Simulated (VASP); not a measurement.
# Ti14W (a cell with a defect) in VASP: single point with LDA

Aim: the single point of Ti14W (a cell with a defect) with LDA.

All numbers are computed with VASP 6.6.1; they aren't measurements. Logs are shortened: lines on timing, memory, paths and dates and some standing lists are left out, and cuts for length are marked.

## 1. The cell of the first run

The cell holds a defect, 15 atoms: a = 5.879 Å, b = 5.879 Å, c = 9.297 Å, α = 90.00°, β = 90.00°, γ = 120.00°.

## 2. Single point, LDA

INCAR reads:

```
PREC = Accurate
ENCUT = 400
EDIFF = 1E-6
ISMEAR = 1
SIGMA = 0.1
LREAL = F
LASPH = T
NELM = 120
ALGO = Normal
ISIF = 2
LWAVE = F
LCHARG = T
GGA = CA
LELF = T
LVHAR = T
NBANDS = 104
GGA_COMPAT = F
```

KPOINTS reads:

```
regular mesh
0
Gamma
  4 4 2
```

POSCAR reads:

```
Ti14W
1.0
    5.8787149800      0.0000000600      0.0000000000
   -2.9393575400      5.0911164800      0.0000000000
    0.0000000000      0.0000000000      9.2970418700
Ti W
14 1
Direct
    0.1694671300      0.3375523600      0.1239818100
    0.3264149600      0.1700722400      0.8749814900
    0.1722013400      0.8327807100      0.1265435000
    0.3431724200      0.6380365500      0.3902584100
    0.1489737900      0.8211870100      0.6221504800
    0.3360618400      0.6723340400      0.8718382000
    0.6559341100      0.3322232000      0.1248665900
    0.8422219900      0.1600179900      0.3782646700
    0.6419361400      0.3614681500      0.6179717100
    0.8331208600      0.1844930200      0.8728352600
    0.6655623600      0.8461965000      0.1257973900
    0.8371114300      0.6592785100      0.3723709200
    0.6925860700      0.8620454000      0.6269165500
    0.8291378800      0.6753734100      0.8771275400
    0.3358020200      0.1175748600      0.3735940700
```

Potentials or basis: VASP PAW LDA potentials, release 64 (Ti_sv, W_sv).

The run is started by

```sh
> cat potpaw_LDA.64/Ti_sv/POTCAR potpaw_LDA.64/W_sv/POTCAR > POTCAR
> mpirun -np 1 vasp_std > vasp.out
```

OUTCAR:

```text
PREC = Accurate
   ENCUT = 400
   EDIFF = 1E-6
   ISMEAR = 1
   LREAL = F
   LASPH = T
   NELM = 120
   ISIF = 2
   GGA = CA

 ion  position               nearest neighbor table
   1  0.169  0.338  0.124-   2 2.84   7 2.88   8 2.89  10 2.90   6 2.90   3 2.90   4 2.91  15 3.05

   2  0.326  0.170  0.875-   1 2.84   7 2.87   9 2.89   3 2.90  14 2.92
   3  0.172  0.833  0.127-  15 2.72  12 2.85  11 2.86   6 2.89   7 2.89   2 2.90   1 2.90  14 2.90

   4  0.343  0.638  0.390-  13 2.84  15 2.85  12 2.85   8 2.88   5 2.89   1 2.91  15 3.04
   5  0.149  0.821  0.622-  15 2.77  13 2.81  12 2.81   9 2.85  14 2.88   6 2.89   4 2.89
   6  0.336  0.672  0.872-   5 2.89   3 2.89  14 2.89  11 2.90   1 2.90  13 2.91  10 2.91
   7  0.656  0.332  0.125-  12 2.84  15 2.85   2 2.87  10 2.87   1 2.88  11 2.89  14 2.89   3 2.89

   8  0.842  0.160  0.378-  13 2.77  11 2.84  15 2.86   4 2.88   1 2.89  15 3.03
   9  0.642  0.361  0.618-  12 2.75  15 2.81  13 2.81   5 2.85   2 2.89  14 2.90
  10  0.833  0.184  0.873-  13 2.82   7 2.87   1 2.90  14 2.90   6 2.91  11 2.92
  11  0.666  0.846  0.126-   8 2.84   3 2.86  14 2.87   7 2.89   6 2.90  10 2.92
  12  0.837  0.659  0.372-   9 2.75   5 2.81  15 2.82   7 2.84   4 2.85   3 2.85  15 3.07
  13  0.693  0.862  0.627-   8 2.77   9 2.81   5 2.81  10 2.82   4 2.84  14 2.85   6 2.91
  14  0.829  0.675  0.877-  13 2.85  11 2.87   5 2.88   6 2.89   7 2.89   9 2.90  10 2.90   3 2.90
                             2 2.92
  15  0.336  0.118  0.374-   3 2.72   5 2.77   9 2.81  12 2.82   4 2.85   7 2.85   8 2.86   8 3.03
                             4 3.04   1 3.05  12 3.07

  LATTYP: Found a hexagonal cell.
 ALAT       =     5.8787149800
 C/A-ratio  =     1.5814751866

  Lattice vectors:

 A1 = (   5.8787149800,   0.0000000600,   0.0000000000)
 A2 = (  -2.9393575400,   5.0911164800,   0.0000000000)
 A3 = (   0.0000000000,   0.0000000000,   9.2970418700)

Analysis of symmetry for initial positions (statically):
=====================================================================
 Subroutine PRICEL returns:
 Original cell was already a primitive cell.

 Routine SETGRP: Setting up the symmetry group for a
 hexagonal supercell.

 Subroutine GETGRP returns: Found  1 space group operations
 (whereof  1 operations were pure point group operations)
 out of a pool of 24 trial point group operations.

The static configuration has the point symmetry C_1 .

Analysis of symmetry for dynamics (positions and initial velocities):
=====================================================================
 Subroutine PRICEL returns:
 Original cell was already a primitive cell.

 Routine SETGRP: Setting up the symmetry group for a
 hexagonal supercell.

 Subroutine GETGRP returns: Found  1 space group operations
 (whereof  1 operations were pure point group operations)
 out of a pool of 24 trial point group operations.

The dynamic configuration has the point symmetry C_1 .

 Subroutine INISYM returns: Found  1 space group operations
 (whereof  1 operations are pure point group operations),
 and found     1 'primitive' translations

----------------------------------------------------------------------------------------

                                     Primitive cell

  volume of cell :     278.2532

  direct lattice vectors                    reciprocal lattice vectors
     5.878714980  0.000000060  0.000000000     0.170105201  0.098210286  0.000000000
    -2.939357540  5.091116480  0.000000000    -0.000000002  0.196420569  0.000000000
     0.000000000  0.000000000  9.297041870     0.000000000  0.000000000  0.107561095

  length of vectors
     5.878714980  5.878714975  9.297041870     0.196420569  0.196420569  0.107561095

  position of ions in fractional coordinates (direct lattice)
     0.169467130  0.337552360  0.123981810
     0.326414960  0.170072240  0.874981490
     0.172201340  0.832780710  0.126543500
     0.343172420  0.638036550  0.390258410
     0.148973790  0.821187010  0.622150480
     0.336061840  0.672334040  0.871838200
     0.655934110  0.332223200  0.124866590
     0.842221990  0.160017990  0.378264670
     0.641936140  0.361468150  0.617971710
     0.833120860  0.184493020  0.872835260
     0.665562360  0.846196500  0.125797390
     0.837111430  0.659278510  0.372370920
     0.692586070  0.862045400  0.626916550
[... 35 lines left out ...]

  Length of vectors
     0.049105142  0.049105142  0.053780547

  Shift w.r.t. Gamma in fractional coordinates (k-lattice)
     0.000000000  0.000000000  0.000000000

 Subroutine IBZKPT returns following result:
 ===========================================

 Found     20 irreducible k-points:

 Following reciprocal coordinates:
            Coordinates               Weight
  0.000000  0.000000  0.000000      1.000000
  0.250000  0.000000  0.000000      2.000000
  0.000000  0.250000  0.000000      2.000000
 -0.250000  0.250000  0.000000      2.000000
  0.500000  0.000000  0.000000      1.000000
  0.000000  0.500000  0.000000      1.000000
[... 12 lines left out ...]
 -0.250000  0.500000  0.500000      2.000000
  0.500000  0.250000  0.500000      2.000000
   k-points           NKPTS =     20   k-points in BZ     NKDIM =     20   number of bands    NBANDS=    104
   number of dos      NEDOS =    301   number of ions     NIONS =     15
   total plane-waves  NPLWV = 102400
   dimension x,y,z NGX =    40 NGY =   40 NGZ =   64
   dimension x,y,z NGXF=    80 NGYF=   80 NGZF=  128
   ions per type =              14   1
   NGX,Y,Z   is equivalent  to a cutoff of  11.31, 11.31, 11.44 a.u.
   NGXF,Y,Z  is equivalent  to a cutoff of  22.62, 22.62, 22.89 a.u.
 SYSTEM =  unknown system
   PREC   = accura    normal or accurate (medium, high low for compatibility)
   ISTART =      0    job   : 0-new  1-cont  2-samecut
   ICHARG =      2    charge: 1-file 2-atom 10-const
   ISPIN  =      1    spin polarized calculation?
   LNONCOLLINEAR =      F non collinear calculations
   LSORBIT =      F    spin-orbit coupling
   LASPH  =      T    aspherical Exc in radial PAW
   ENCUT  =  400.0 eV  29.40 Ry    5.42 a.u.   9.59  9.59 15.16*2*pi/ulx,y,z
   NELM   =    120;   NELMIN=  2; NELMDL= -5     # of ELM steps
   EDIFF  = 0.1E-05   stopping-criterion for ELM
   LREAL  =      F    real-space projection
   EDIFFG = 0.1E-04   stopping-criterion for IOM
   NSW    =      0    number of steps for IOM
   IBRION =     -1    ionic relax: 0-MD 1-quasi-New 2-CG
   NFREE  =      0    steps in history (QN), initial steepest desc. (CG)
   ISIF   =      2    stress and relaxation
   ISYM   =      2    0-nonsym 1-usesym 2-fastsym
   POTIM  = 0.5000    time-step for ionic-motion
   TEBEG  =    0.0;   TEEND  =   0.0 temperature during run
   PSTRESS=    0.0 pullay stress
   NELECT =     182.0000    total number of electrons
   NUPDOWN=      -1.0000    fix difference up-down
   EMIN   =  10.00;   EMAX   =-10.00  energy-range for DOS
   EFERMI =   0.00;   METHOD = LEGACY
   ISMEAR =     1;   SIGMA  =   0.10  broadening in eV -4-tet -1-fermi 0-gaus
   EFERMI_NEDOS =   21; number of points for ismear=-14 and -15
   IALGO  =     38    algorithm
   IMIX   =      4    mixing-type and parameters
     AMIX     =   0.40;   BMIX     =  1.00
     AMIX_MAG =   1.60;   BMIX_MAG =  1.00
  volume/ion in A,a.u.               =      18.55       125.18
  Fermi-wavevector in a.u.,A,eV,Ry     =   1.421080  2.685452 27.476538  2.019469
  Thomas-Fermi vector in A             =   2.541928
   LORBIT       =      0    0 simple, 1 ext, 2 COOP (PROOUT), +10 PAW based schemes
   GGA     = CA    functional components
   LHFCALC =     F    Hartree Fock is set to
   AEXX    =    0.0000 exact exchange contribution
   IVDW    =     0    specifies the selected vdW correction
   LEPSILON=     F    determine dielectric tensor
   LRPA    =     F    only Hartree local field effects (RPA)
 non-spin polarized calculation
 Methfessel and Paxton  Order N= 1 SIGMA  =   0.10
  energy-cutoff  :      400.00
  volume of cell :      278.25
 maximum number of plane-waves:      5107
 NGX is ok and might be reduce to    40
   NGX = 19   NGY = 19   NGZ = 31

 number of electron     182.0000015 magnetization

 Free energy of the ion-electron system (eV)
  ---------------------------------------------------
  ext. energy  EPLUGINS =         0.00000000
  ---------------------------------------------------
  free energy    TOTEN  =      -130.08147160 eV

  energy without entropy =     -130.09335522  energy(sigma->0) =     -130.08543281

 E-fermi :   7.3604     XC(G=0): -11.5081

 val. band max:        7.3603223272   @ k =   0.5000   0.2500   0.0000
 cond. band min:       7.3730277660   @ k =   0.5000   0.5000   0.5000
 fundamental gap:      0.0127054389
 Fermi energy:         7.3604480985

 k-point     1 :       0.0000    0.0000    0.0000
  band No.  band energies     occupation
      1     -65.7212      2.00000
      2     -48.7707      2.00000
      3     -48.7379      2.00000
      4     -48.6959      2.00000
      5     -48.6862      2.00000
      6     -48.6693      2.00000
[... 2109 lines left out ...]
    102       8.0482     -0.00000
    103       8.1582     -0.00000
 [bands above 103 left out]

------------------------ aborting loop because EDIFF is reached ----------------------------------------

  FORCE on cell =-STRESS in cart. coord.  units (eV):
  Direction    XX          YY          ZZ          XY          YZ          ZX
  --------------------------------------------------------------------------------------
  -------------------------------------------------------------------------------------
  Total      -21.9625837    -19.9634648    -22.1075875      0.3547585      0.5966326     -0.8515053
  in kB     -126.4601768   -114.9492847   -127.2951061      2.0426931      3.4354000     -4.9029525
  external PRESSURE =    -122.9015226 kB  Pullay stress =       0.0000000 kB

 VOLUME and BASIS-vectors are now :
 -----------------------------------------------------------------------------
  energy-cutoff  :      400.00
  volume of cell :      278.25
      direct lattice vectors                 reciprocal lattice vectors
     5.878714980  0.000000060  0.000000000     0.170105201  0.098210286  0.000000000
    -2.939357540  5.091116480  0.000000000    -0.000000002  0.196420569  0.000000000
     0.000000000  0.000000000  9.297041870     0.000000000  0.000000000  0.107561095

 POSITION                                       TOTAL-FORCE (eV/Angst)
 -----------------------------------------------------------------------------------
      0.00406      1.71852      1.15266         0.009304     -0.000398     -0.024295
      1.41900      0.86586      8.13474         0.059564     -0.018630      0.101947
     -1.43552      4.23978      1.17648         0.025817      0.057953      0.060523
      0.14200      3.24832      3.62825         0.025860      0.107319     -0.080204
     -1.53799      4.18076      5.78416        -0.088894      0.030661     -0.068665
     -0.00062      3.42293      8.10552         0.007126      0.057688      0.104373
      2.87953      1.69139      1.16089        -0.033601     -0.034437      0.015571
      4.48083      0.81467      3.51674        -0.066631     -0.074149     -0.087618
      2.71128      1.84028      5.74531         0.011345      0.083177     -0.072031
      4.35539      0.93928      8.11479        -0.058040     -0.027642      0.097120
      1.42538      4.30808      1.16954        -0.026575      0.018120     -0.008484
      2.98328      3.35646      3.46195         0.007778      0.040617      0.050270
      1.53766      4.38877      5.82847         0.036938     -0.085205     -0.013096
      2.88910      3.43840      8.15469        -0.014335      0.001099     -0.028544
      1.62849      0.59859      3.47332         0.104344     -0.156174     -0.046867
 -----------------------------------------------------------------------------------
    total drift:                               -0.000937      0.002071     -0.000105

  FREE ENERGIE OF THE ION-ELECTRON SYSTEM (eV)
  ---------------------------------------------------
  free  energy   TOTEN  =      -130.0814715995 eV

  energy  without entropy=     -130.0933552241  energy(sigma->0) =     -130.08543281
```

It took 9 min on 1 thread of AMD EPYC 9R45 (Zen 5), shared host; peak memory 0.39 GiB.

What came out:

- Free energy: -130.0815 eV
- Pressure: -12.3 GPa
- Largest force: 0.194 eV/Å
- Band gap on the k mesh: zero (band 91 reaches 7.82 eV, above the bottom of band 92 at 7.24 eV)

Forces in eV/Å, atoms in the order of the input:
```
Ti   0.009  0.000 -0.024
Ti   0.060 -0.019  0.102
Ti   0.026  0.058  0.061
Ti   0.026  0.107 -0.080
Ti  -0.089  0.031 -0.069
Ti   0.007  0.058  0.104
Ti  -0.034 -0.034  0.016
Ti  -0.067 -0.074 -0.088
Ti   0.011  0.083 -0.072
Ti  -0.058 -0.028  0.097
Ti  -0.027  0.018 -0.008
Ti   0.008  0.041  0.050
Ti   0.037 -0.085 -0.013
Ti  -0.014  0.001 -0.029
W    0.104 -0.156 -0.047
```

Levels at points of the mesh, in eV from the Fermi level:
| k point | band 90 | band 91 | band 92 | band 93 | band 94 | band 95 |
| --- | --- | --- | --- | --- | --- | --- |
| (0.00, 0.00, 0.00) | 0.17 | 0.38 | 0.48 | 0.54 | 0.59 | 0.63 |
| (0.50, 0.00, 0.00) | -0.26 | -0.18 | -0.09 | -0.01 | 0.08 | 0.14 |
| (0.00, 0.50, 0.00) | -0.29 | -0.18 | -0.10 | -0.05 | 0.11 | 0.21 |
| (0.50, 0.50, 0.00) | -0.23 | -0.15 | -0.04 | 0.04 | 0.12 | 0.16 |
| (0.00, 0.00, 0.50) | 0.41 | 0.46 | 0.51 | 0.61 | 0.65 | 0.70 |
| (0.50, 0.00, 0.50) | -0.27 | -0.20 | -0.09 | 0.09 | 0.25 | 0.27 |
| (0.00, 0.50, 0.50) | -0.23 | -0.16 | -0.09 | 0.08 | 0.25 | 0.29 |
| (0.50, 0.50, 0.50) | -0.20 | -0.12 | -0.08 | 0.01 | 0.19 | 0.28 |

Caveat: spin-orbit coupling is left out, which moves the levels of the heavy elements.
